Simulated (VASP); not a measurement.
# CdO (Fm-3m) in VASP: notebook

The runs below take CdO through single point, with revPBE+D4.

Everything below comes from runs of VASP 6.6.1. Logs are shortened: lines on timing, memory, paths and dates and some standing lists are left out, and cuts for length are marked.

### Step 1. The cell of the first run

Symmetry: Fm-3m, No. 225, cubic system. The conventional cell has a = 4.667 Å, b = 4.667 Å, c = 4.667 Å, α = 90.00°, β = 90.00°, γ = 90.00°. Cd (site symmetry m-3m) has 6 O at 2.33 Å within 3.1 Å. O (site symmetry m-3m) has 6 Cd at 2.33 Å within 3.1 Å.

### Step 2. Single point, revPBE+D4

INCAR reads:

```
SYSTEM = CdO
PREC     = Accurate       ! precision mode
ENCUT    = 600            ! plane-wave cutoff, eV
EDIFF    = 1E-6           ! SCF threshold, eV
ISMEAR   = -1             ! smearing method
SIGMA    = 0.05           ! smearing width, eV
LREAL    = .FALSE.        ! projectors in reciprocal space
LASPH    = .TRUE.         ! aspherical terms in the spheres
NELM     = 120            ! most SCF steps
ALGO     = Normal         ! electronic algorithm
ISIF     = 2              ! what is computed and relaxed
LWAVE    = .FALSE.        ! write WAVECAR
LCHARG   = .TRUE.         ! write CHGCAR
GGA      = RE             ! functional
IVDW     = 13             ! dispersion correction
LELF     = .TRUE.         ! ELF
LVHAR    = .TRUE.       
NBANDS   = 16             ! bands
GGA_COMPAT= .FALSE.
```

KPOINTS reads:

```
regular mesh
0
G
  10 10 10
  0 0 0
```

POSCAR reads:

```
CdO
1.0
    0.0000000000      2.3337310685      2.3337310685
    2.3337310685      0.0000000000      2.3337310685
    2.3337310685      2.3337310685      0.0000000000
Cd O
1 1
Direct
    0.0000000000      0.0000000000      0.0000000000
    0.5000000000      0.5000000000      0.5000000000
```

Potentials or basis: VASP PAW PBE potentials, release 64 (Cd, O).

Command:

```bash
> cat potpaw_PBE.64/Cd/POTCAR potpaw_PBE.64/O/POTCAR > POTCAR
> mpirun -np 1 vasp_std > vasp.out
```

OUTCAR:

```text
SYSTEM = CdO
   PREC = Accurate
   ENCUT = 600
   EDIFF = 1E-6
   ISMEAR = -1
   LREAL = .FALSE.
   LASPH = .TRUE.
   NELM = 120
   ISIF = 2
   GGA = RE
   IVDW = 13

 ion  position               nearest neighbor table
   1  0.000  0.000  0.000-   2 2.33   2 2.33   2 2.33   2 2.33   2 2.33   2 2.33
   2  0.500  0.500  0.500-   1 2.33   1 2.33   1 2.33   1 2.33   1 2.33   1 2.33

  LATTYP: Found a face centered cubic cell.
 ALAT       =     4.6674621370

  Lattice vectors:

 A1 = (   0.0000000000,   2.3337310685,   2.3337310685)
 A2 = (   2.3337310685,   0.0000000000,   2.3337310685)
 A3 = (   2.3337310685,   2.3337310685,   0.0000000000)

Analysis of symmetry for initial positions (statically):
=====================================================================
 Subroutine PRICEL returns:
 Original cell was already a primitive cell.

 Routine SETGRP: Setting up the symmetry group for a
 face centered cubic supercell.

 Subroutine GETGRP returns: Found 48 space group operations
 (whereof 48 operations were pure point group operations)
 out of a pool of 48 trial point group operations.

The static configuration has the point symmetry O_h .

Analysis of symmetry for dynamics (positions and initial velocities):
=====================================================================
 Subroutine PRICEL returns:
 Original cell was already a primitive cell.

 Routine SETGRP: Setting up the symmetry group for a
 face centered cubic supercell.

 Subroutine GETGRP returns: Found 48 space group operations
 (whereof 48 operations were pure point group operations)
 out of a pool of 48 trial point group operations.

The dynamic configuration has the point symmetry O_h .

 Subroutine INISYM returns: Found 48 space group operations
 (whereof 48 operations are pure point group operations),
 and found     1 'primitive' translations

----------------------------------------------------------------------------------------

                                     Primitive cell

  volume of cell :      25.4204

  direct lattice vectors                    reciprocal lattice vectors
     0.000000000  2.333731069  2.333731069    -0.214249194  0.214249194  0.214249194
     2.333731069  0.000000000  2.333731069     0.214249194 -0.214249194  0.214249194
     2.333731069  2.333731069  0.000000000     0.214249194  0.214249194 -0.214249194

  length of vectors
     3.300394128  3.300394128  3.300394128     0.371090489  0.371090489  0.371090489

  position of ions in fractional coordinates (direct lattice)
     0.000000000  0.000000000  0.000000000
     0.500000000  0.500000000  0.500000000

  ion indices of the primitive-cell ions
   primitive index   ion index
                 1           1
                 2           2

----------------------------------------------------------------------------------------

 KPOINTS: regular mesh

Automatic generation of k-mesh.
 Grid dimensions read from file:
 generate k-points for:   10   10   10

 Generating k-lattice:

  Cartesian coordinates                     Fractional coordinates (reciprocal lattice)
    -0.021424919  0.021424919  0.021424919     0.100000000  0.000000000  0.000000000
     0.021424919 -0.021424919  0.021424919     0.000000000  0.100000000  0.000000000
     0.021424919  0.021424919 -0.021424919     0.000000000  0.000000000  0.100000000

  Length of vectors
     0.037109049  0.037109049  0.037109049

  Shift w.r.t. Gamma in fractional coordinates (k-lattice)
     0.000000000  0.000000000  0.000000000

 Subroutine IBZKPT returns following result:
 ===========================================

 Found     47 irreducible k-points:

 Following reciprocal coordinates:
            Coordinates               Weight
  0.000000  0.000000  0.000000      1.000000
  0.100000  0.000000  0.000000      8.000000
  0.200000  0.000000  0.000000      8.000000
  0.300000  0.000000  0.000000      8.000000
  0.400000  0.000000  0.000000      8.000000
  0.500000  0.000000  0.000000      4.000000
[... 16 lines left out ...]
  0.300000  0.300000  0.000000      6.000000
  0.400000  0.300000  0.000000     24.000000
 [... further k-points ...]
   k-points           NKPTS =     47   k-points in BZ     NKDIM =     47   number of bands    NBANDS=     16
   number of dos      NEDOS =    301   number of ions     NIONS =      2
   total plane-waves  NPLWV =  21952
   dimension x,y,z NGX =    28 NGY =   28 NGZ =   28
   dimension x,y,z NGXF=    56 NGYF=   56 NGZF=   56
   ions per type =               1   1
   NGX,Y,Z   is equivalent  to a cutoff of  14.10, 14.10, 14.10 a.u.
   NGXF,Y,Z  is equivalent  to a cutoff of  28.21, 28.21, 28.21 a.u.
 SYSTEM =  CdO
   PREC   = accura    normal or accurate (medium, high low for compatibility)
   ISTART =      0    job   : 0-new  1-cont  2-samecut
   ICHARG =      2    charge: 1-file 2-atom 10-const
   ISPIN  =      1    spin polarized calculation?
   LNONCOLLINEAR =      F non collinear calculations
   LSORBIT =      F    spin-orbit coupling
   LASPH  =      T    aspherical Exc in radial PAW
   ENCUT  =  600.0 eV  44.10 Ry    6.64 a.u.   6.59  6.59  6.59*2*pi/ulx,y,z
   NELM   =    120;   NELMIN=  2; NELMDL= -5     # of ELM steps
   EDIFF  = 0.1E-05   stopping-criterion for ELM
   LREAL  =      F    real-space projection
   EDIFFG = 0.1E-04   stopping-criterion for IOM
   NSW    =      0    number of steps for IOM
   IBRION =     -1    ionic relax: 0-MD 1-quasi-New 2-CG
   NFREE  =      0    steps in history (QN), initial steepest desc. (CG)
   ISIF   =      2    stress and relaxation
   ISYM   =      2    0-nonsym 1-usesym 2-fastsym
   POTIM  = 0.5000    time-step for ionic-motion
   TEBEG  =    0.0;   TEEND  =   0.0 temperature during run
   PSTRESS=    0.0 pullay stress
   NELECT =      18.0000    total number of electrons
   NUPDOWN=      -1.0000    fix difference up-down
   EMIN   =  10.00;   EMAX   =-10.00  energy-range for DOS
   EFERMI =   0.00;   METHOD = LEGACY
   ISMEAR =    -1;   SIGMA  =   0.05  broadening in eV -4-tet -1-fermi 0-gaus
   EFERMI_NEDOS =   21; number of points for ismear=-14 and -15
   IALGO  =     38    algorithm
   IMIX   =      4    mixing-type and parameters
     AMIX     =   0.40;   BMIX     =  1.00
     AMIX_MAG =   1.60;   BMIX_MAG =  1.00
  volume/ion in A,a.u.               =      12.71        85.77
  Fermi-wavevector in a.u.,A,eV,Ry     =   1.459167  2.757425 28.969075  2.129167
  Thomas-Fermi vector in A             =   2.575766
   LORBIT       =      0    0 simple, 1 ext, 2 COOP (PROOUT), +10 PAW based schemes
   GGA     = RE    functional components
   LHFCALC =     F    Hartree Fock is set to
   AEXX    =    0.0000 exact exchange contribution
   IVDW    =    13    specifies the selected vdW correction
   LEPSILON=     F    determine dielectric tensor
   LRPA    =     F    only Hartree local field effects (RPA)
 non-spin polarized calculation
  energy-cutoff  :      600.00
  volume of cell :       25.42
 maximum number of plane-waves:       875
 NGX is ok and might be reduce to    28
   NGX = 13   NGY = 13   NGZ = 13

 number of electron      18.0000003 magnetization

 Free energy of the ion-electron system (eV)
  ---------------------------------------------------
  ext. energy  EPLUGINS =         0.00000000
  ---------------------------------------------------
  free energy    TOTEN  =        -6.94471206 eV

  energy without entropy =       -6.94417936  energy(sigma->0) =       -6.94444571

 E-fermi :   2.5073     XC(G=0): -11.6699

 val. band max:        2.3439282208   @ k =   0.5000   0.0000   0.0000
 cond. band min:       3.0172697035   @ k =   0.1000   0.0000   0.0000
 fundamental gap:      0.6733414826
 Fermi energy:         2.5072898399

 k-point     1 :       0.0000    0.0000    0.0000
  band No.  band energies     occupation
      1     -15.2303      2.00000
      2      -4.4197      2.00000
      3      -4.4197      2.00000
      4      -4.4197      2.00000
      5      -4.0990      2.00000
      6      -4.0990      2.00000
[... 8 lines left out ...]
     15      20.9270      0.00000
     16      20.9270      0.00000

 k-point     2 :       0.1000    0.0000    0.0000
  band No.  band energies     occupation
      1     -15.1591      2.00000
      2      -4.4631      2.00000
      3      -4.4029      2.00000
      4      -4.4029      2.00000
      5      -4.1710      2.00000
      6      -4.1710      2.00000
[... 8 lines left out ...]
     15      21.1095      0.00000
     16      21.1095      0.00000

 k-point     3 :       0.2000    0.0000    0.0000
  band No.  band energies     occupation
      1     -14.9662      2.00000
      2      -4.6274      2.00000
      3      -4.5270      2.00000
      4      -4.5270      2.00000
      5      -4.1674      2.00000
      6      -4.1674      2.00000
[... 8 lines left out ...]
     15      21.6951      0.00000
     16      21.6951      0.00000

 k-point     4 :       0.3000    0.0000    0.0000
  band No.  band energies     occupation
      1     -14.7131      2.00000
      2      -4.9435      2.00000
      3      -4.7795      2.00000
      4      -4.7795      2.00000
      5      -4.0252      2.00000
      6      -4.0252      2.00000
[... 8 lines left out ...]
     15      22.6509      0.00000
     16      22.6509      0.00000
[... 324 lines left out ...]
 k-point    22 :      -0.2000    0.2000    0.0000
  band No.  band energies     occupation
      1     -14.6725      2.00000
      2      -4.9269      2.00000
      3      -4.8089      2.00000
      4      -4.6341      2.00000
      5      -4.1516      2.00000
      6      -3.8371      2.00000
[... 8 lines left out ...]
     15      22.1301      0.00000
     16      23.4397      0.00000

 k-point    23 :       0.3000    0.3000    0.0000
  band No.  band energies     occupation
      1     -14.7093      2.00000
      2      -4.7365      2.00000
      3      -4.7025      2.00000
      4      -4.0504      2.00000
      5      -4.0504      2.00000
      6      -3.9184      2.00000
[... 8 lines left out ...]
     15      26.9107      0.00000
     16      27.0503      0.00000

 k-point    24 :       0.4000    0.3000    0.0000
  band No.  band energies     occupation
      1     -14.6135      2.00000
      2      -4.7949      2.00000
      3      -4.5207      2.00000
      4      -4.1206      2.00000
      5      -3.9377      2.00000
      6      -3.8021      2.00000
[... 8 lines left out ...]
     15      26.4750      0.00000
     16      26.8940      0.00000

 [... further k-points ...]

------------------------ aborting loop because EDIFF is reached ----------------------------------------

  DFT-D4 for vdW energy calculation

  Edisp (eV):   -1.20233

  FORCE on cell =-STRESS in cart. coord.  units (eV):
  Direction    XX          YY          ZZ          XY          YZ          ZX
  --------------------------------------------------------------------------------------
  -------------------------------------------------------------------------------------
  Total       1.13092     1.13092     1.13092     0.00000     0.00000    -0.00000
  in kB      71.27874    71.27874    71.27874     0.00000     0.00000    -0.00000
  external pressure =       71.28 kB  Pullay stress =        0.00 kB

 VOLUME and BASIS-vectors are now :
 -----------------------------------------------------------------------------
  energy-cutoff  :      600.00
  volume of cell :       25.42
      direct lattice vectors                 reciprocal lattice vectors
     0.000000000  2.333731069  2.333731069    -0.214249194  0.214249194  0.214249194
     2.333731069  0.000000000  2.333731069     0.214249194 -0.214249194  0.214249194
     2.333731069  2.333731069  0.000000000     0.214249194  0.214249194 -0.214249194

 POSITION                                       TOTAL-FORCE (eV/Angst)
 -----------------------------------------------------------------------------------
      0.00000      0.00000      0.00000        -0.000000     -0.000000      0.000000
      2.33373      2.33373      2.33373         0.000000      0.000000     -0.000000
 -----------------------------------------------------------------------------------
    total drift:                                0.000000      0.000000      0.000000

  FREE ENERGIE OF THE ION-ELECTRON SYSTEM (eV)
  ---------------------------------------------------
  free  energy   TOTEN  =        -8.1470420718 eV

  energy  without entropy=       -8.1465093666  energy(sigma->0) =       -8.14677572
```

Wall time 19 s (1 thread of AMD EPYC 9R14 (Zen 4), shared host); peak memory 0.14 GiB.

Results:

```yaml
Free_energy: -8.1470 eV
Pressure: 7.1 GPa
Band_gap_on_the_k_mesh: zero (bands 9 and 10 overlap by 0.33 eV)
Dispersion_energy_per_atom: -0.601 eV
```

Caveat: the cell stands under pressure; semilocal functionals underestimate gaps, so a narrow gap can read as zero; the PAW data sets were made with another functional, which shifts forces and pressure a little.

### Step 3. Single point, revPBE+D4

This run uses another cell than the first one, of 12.97 Å³/atom.

INCAR reads:

```
ALGO = Normal
EDIFF = 1E-6
ENCUT = 600
GGA = RE
GGA_COMPAT = F
ISIF = 2
ISMEAR = -1
IVDW = 13
LASPH = T
LCHARG = T
LELF = T
LREAL = F
LVHAR = T
LWAVE = F
NBANDS = 16
NELM = 120
PREC = Accurate
SIGMA = 0.05
```

KPOINTS reads:

```
k-points
0
Gamma
  10 10 10
```

POSCAR reads:

```
CdO
1.0
    0.0000000000      2.3495000000      2.3495000000
    2.3495000000      0.0000000000      2.3495000000
    2.3495000000      2.3495000000      0.0000000000
Cd O
1 1
Direct
    0.0000000000      0.0000000000      0.0000000000
    0.5000000000      0.5000000000      0.5000000000
```

Potentials or basis: VASP PAW PBE potentials, release 64 (Cd, O).

Command:

```bash
> cat potpaw_PBE.64/Cd/POTCAR potpaw_PBE.64/O/POTCAR > POTCAR
> mpirun -np 1 vasp_std > vasp.out
```

Run time: 20 s. Hardware: 1 thread of AMD EPYC 9R14 (Zen 4), shared host; peak memory 0.14 GiB.

Results (log left out):

| Property | Result |
| --- | --- |
| Free energy | -8.1659 eV |
| Pressure | 3.9 GPa |
| Band gap on the k mesh | zero (bands 9 and 10 overlap by 0.37 eV) |
| Dispersion energy per atom | -0.590 eV |

Levels at points of the mesh, in eV from the Fermi level:
| k point | band 5 | band 6 | band 7 | band 8 | band 9 | band 10 | band 11 | band 12 | band 13 | band 14 |
| --- | --- | --- | --- | --- | --- | --- | --- | --- | --- | --- |
| (0.00, 0.00, 0.00) | -6.58 | -6.58 | -1.48 | -1.48 | -1.48 | -0.54 | 14.90 | 16.92 | 16.92 | 16.92 |
| (0.50, 0.00, 0.00) | -6.34 | -6.34 | -3.96 | -0.17 | -0.17 | 4.35 | 7.22 | 11.88 | 11.88 | 17.66 |
| (0.50, 0.50, 0.00) | -6.20 | -5.89 | -4.46 | -2.45 | -2.45 | 3.81 | 8.46 | 11.10 | 13.29 | 13.29 |

Caveat: the cell stands under pressure; semilocal functionals underestimate gaps, so a narrow gap can read as zero; the PAW data sets were made with another functional, which shifts forces and pressure a little.
